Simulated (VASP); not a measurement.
# WSeS in VASP: single point with LDA

Aim: the single point of WSeS with LDA.

Everything below comes from runs of VASP 6.6.1. Logs are shortened: lines on timing, memory, paths and dates and some standing lists are left out, and cuts for length are marked.

## 1. The cell of the first run

The cell holds a sheet with vacuum, 3 atoms: a = 3.186 Å, b = 3.186 Å, c = 30.200 Å, α = 90.00°, β = 90.00°, γ = 120.00°.

## 2. Single point, LDA

INCAR reads:

```
ALGO = Normal ; DIPOL = 0.5 0.5 0.284
EDIFF = 1E-6 ; ENCUT = 400
GGA_COMPAT = F ; IDIPOL = 3
ISIF = 2 ; ISMEAR = 0
LASPH = T ; LCHARG = F
LDIPOL = T ; LREAL = F
LWAVE = F ; NBANDS = 20
NELM = 120 ; NELMDL = -8
PREC = Accurate ; SIGMA = 0.03
```

KPOINTS reads:

```
k-points
0
Gamma
  12 12 1
```

POSCAR reads:

```
WSeS
1.0
    3.1856138055      0.0000000000      0.0000000000
   -1.5928069027      2.7588224822      0.0000000000
    0.0000000000      0.0000000000     30.1999999990
S W Se
1 1 1
Direct
    0.6666666667      0.3333333333      0.2315418608
    0.3333333333      0.6666666667      0.2821058811
    0.6666666667      0.3333333333      0.3383390131
```

Potentials or basis: VASP PAW LDA potentials, release 64 (S, W_sv, Se).

Run with:

```bash
cat potpaw_LDA.64/S/POTCAR potpaw_LDA.64/W_sv/POTCAR potpaw_LDA.64/Se/POTCAR > POTCAR
mpirun -np 1 vasp_std > vasp.out
```

OUTCAR:

```text
EDIFF = 1E-6
   ENCUT = 400
   ISIF = 2
   ISMEAR = 0
   LASPH = T
   LREAL = F
   NELM = 120
   NELMDL = -8
   PREC = Accurate

 ion  position               nearest neighbor table
   1  0.667  0.333  0.232-   2 2.39   2 2.39   2 2.39
   2  0.333  0.667  0.282-   1 2.39   1 2.39   1 2.39   3 2.50   3 2.50   3 2.50
   3  0.667  0.333  0.338-   2 2.50   2 2.50   2 2.50

  LATTYP: Found a hexagonal cell.
 ALAT       =     3.1856138055
 C/A-ratio  =     9.4801196388

  Lattice vectors:

 A1 = (   3.1856138055,   0.0000000000,   0.0000000000)
 A2 = (  -1.5928069027,   2.7588224822,   0.0000000000)
 A3 = (   0.0000000000,   0.0000000000,  30.1999999990)

Analysis of symmetry for initial positions (statically):
=====================================================================
 Subroutine PRICEL returns:
 Original cell was already a primitive cell.

 Routine SETGRP: Setting up the symmetry group for a
 hexagonal supercell.

 Subroutine GETGRP returns: Found  6 space group operations
 (whereof  6 operations were pure point group operations)
 out of a pool of 24 trial point group operations.

The static configuration has the point symmetry C_3v.

Analysis of symmetry for dynamics (positions and initial velocities):
=====================================================================
 Subroutine PRICEL returns:
 Original cell was already a primitive cell.

 Routine SETGRP: Setting up the symmetry group for a
 hexagonal supercell.

 Subroutine GETGRP returns: Found  6 space group operations
 (whereof  6 operations were pure point group operations)
 out of a pool of 24 trial point group operations.

The dynamic configuration has the point symmetry C_3v.

 Subroutine INISYM returns: Found  6 space group operations
 (whereof  6 operations are pure point group operations),
 and found     1 'primitive' translations

----------------------------------------------------------------------------------------

                                     Primitive cell

  volume of cell :     265.4140

  direct lattice vectors                    reciprocal lattice vectors
     3.185613806  0.000000000  0.000000000     0.313911246  0.181236743  0.000000000
    -1.592806903  2.758822482  0.000000000     0.000000000  0.362473485  0.000000000
     0.000000000  0.000000000 30.199999999     0.000000000  0.000000000  0.033112583

  length of vectors
[... 79 lines left out ...]
   LREAL  =      F    real-space projection
   EDIFFG = 0.1E-04   stopping-criterion for IOM
   NSW    =      0    number of steps for IOM
   IBRION =     -1    ionic relax: 0-MD 1-quasi-New 2-CG
   NFREE  =      0    steps in history (QN), initial steepest desc. (CG)
   ISIF   =      2    stress and relaxation
   ISYM   =      2    0-nonsym 1-usesym 2-fastsym
   POTIM  = 0.5000    time-step for ionic-motion
   TEBEG  =    0.0;   TEEND  =   0.0 temperature during run
   PSTRESS=    0.0 pullay stress
   NELECT =      26.0000    total number of electrons
   NUPDOWN=      -1.0000    fix difference up-down
   EMIN   =  10.00;   EMAX   =-10.00  energy-range for DOS
   EFERMI =   0.00;   METHOD = LEGACY
   ISMEAR =     0;   SIGMA  =   0.03  broadening in eV -4-tet -1-fermi 0-gaus
   EFERMI_NEDOS =   21; number of points for ismear=-14 and -15
   IALGO  =     38    algorithm
   IMIX   =      4    mixing-type and parameters
     AMIX     =   0.40;   BMIX     =  1.00
     AMIX_MAG =   1.60;   BMIX_MAG =  1.00
  volume/ion in A,a.u.               =      88.47       597.03
  Fermi-wavevector in a.u.,A,eV,Ry     =   0.754672  1.426123  7.748915  0.569529
  Thomas-Fermi vector in A             =   1.852392
   LORBIT       =      0    0 simple, 1 ext, 2 COOP (PROOUT), +10 PAW based schemes
   GGA     = CA    functional components
   LHFCALC =     F    Hartree Fock is set to
   AEXX    =    0.0000 exact exchange contribution
   IVDW    =     0    specifies the selected vdW correction
   LEPSILON=     F    determine dielectric tensor
   LRPA    =     F    only Hartree local field effects (RPA)
 non-spin polarized calculation
 Gauss-broadening in eV      SIGMA  =   0.03
  energy-cutoff  :      400.00
  volume of cell :      265.41
 maximum number of plane-waves:      4859
 NGX is ok and might be reduce to    24

 number of electron      25.9999999 magnetization

 dipolmoment           0.000000      0.000000     -0.032749 electrons x Angstroem

 Free energy of the ion-electron system (eV)
  ---------------------------------------------------
  ext. energy  EPLUGINS =         0.00000000
  ---------------------------------------------------
  free energy    TOTEN  =       -25.10998365 eV

  energy without entropy =      -25.10998365  energy(sigma->0) =      -25.10998365

 E-fermi :  -2.8089     XC(G=0):  -2.7162

 val. band max:       -3.1243451926   @ k =   0.3333   0.3333   0.0000
 cond. band min:      -1.2890479463   @ k =   0.1667   0.1667   0.0000
 fundamental gap:      1.8352972464
 Fermi energy:        -2.8088823455

 k-point     1 :       0.0000    0.0000    0.0000
  band No.  band energies     occupation
      1     -76.5523      2.00000
      2     -41.1115      2.00000
      3     -40.9087      2.00000
      4     -40.9087      2.00000
      5     -18.0984      2.00000
      6     -16.4641      2.00000
[... 426 lines left out ...]
     19       3.8612      0.00000
     20       6.0040      0.00000

------------------------ aborting loop because EDIFF is reached ----------------------------------------

 vacuum level on the upper side and lower side of the slab       (xc-potential included)        -0.338         0.323

  FORCE on cell =-STRESS in cart. coord.  units (eV):
  Direction    XX          YY          ZZ          XY          YZ          ZX
  --------------------------------------------------------------------------------------
  -------------------------------------------------------------------------------------
  Total        0.1888846      0.1888846      0.2296118      0.0000000      0.0000000      0.0000000
  in kB        1.1402062      1.1402062      1.3860563      0.0000000      0.0000000      0.0000000
  external PRESSURE =       1.2221562 kB  Pullay stress =       0.0000000 kB

 VOLUME and BASIS-vectors are now :
 -----------------------------------------------------------------------------
  energy-cutoff  :      400.00
  volume of cell :      265.41
      direct lattice vectors                 reciprocal lattice vectors
     3.185613806  0.000000000  0.000000000     0.313911246  0.181236743  0.000000000
    -1.592806903  2.758822482  0.000000000     0.000000000  0.362473485  0.000000000
     0.000000000  0.000000000 30.199999999     0.000000000  0.000000000  0.033112583

 POSITION                                       TOTAL-FORCE (eV/Angst)
 -----------------------------------------------------------------------------------
      1.59281      0.91961      6.99256        -0.000000     -0.000000     -0.047819
     -0.00000      1.83921      8.51960         0.000000     -0.000000     -0.059776
      1.59281      0.91961     10.21784        -0.000000      0.000000      0.107595
 -----------------------------------------------------------------------------------
    total drift:                               -0.000000      0.000000     -0.000258

  FREE ENERGIE OF THE ION-ELECTRON SYSTEM (eV)
  ---------------------------------------------------
  free  energy   TOTEN  =       -25.1099836511 eV

  energy  without entropy=      -25.1099836511  energy(sigma->0) =      -25.10998365

 vacuum level on the upper side and lower side of the slab         2.210         2.885
```

stdout:

```text
POSCAR found type information on POSCAR S W Se
 POSCAR found :  3 types and       3 ions
 scaLAPACK will be used
 LDA part: xc-table for (Slater(with rela. corr.)+CA(PZ))
 , standard interpolation
 POSCAR, INCAR and KPOINTS ok, starting setup
 FFT: planning ... GRIDC
 FFT: planning ... GRID_SOFT
 FFT: planning ... GRID
 WAVECAR not read
 entering main loop
```

It took 2.1 min on 1 thread of Intel Xeon 8481C, shared host; peak memory 0.3 GiB.

Results:

* Free energy: -25.1100 eV
* Largest force: 0.108 eV/Å
* Band gap on the k mesh: 1.84 eV (least direct gap 1.89 eV)

Forces in eV/Å, atoms in the order of the input:
```
S    0.000  0.000 -0.048
W    0.000  0.000 -0.060
Se   0.000  0.000  0.108
```

Caveat: spin-orbit coupling is left out, which moves the levels of the heavy elements.
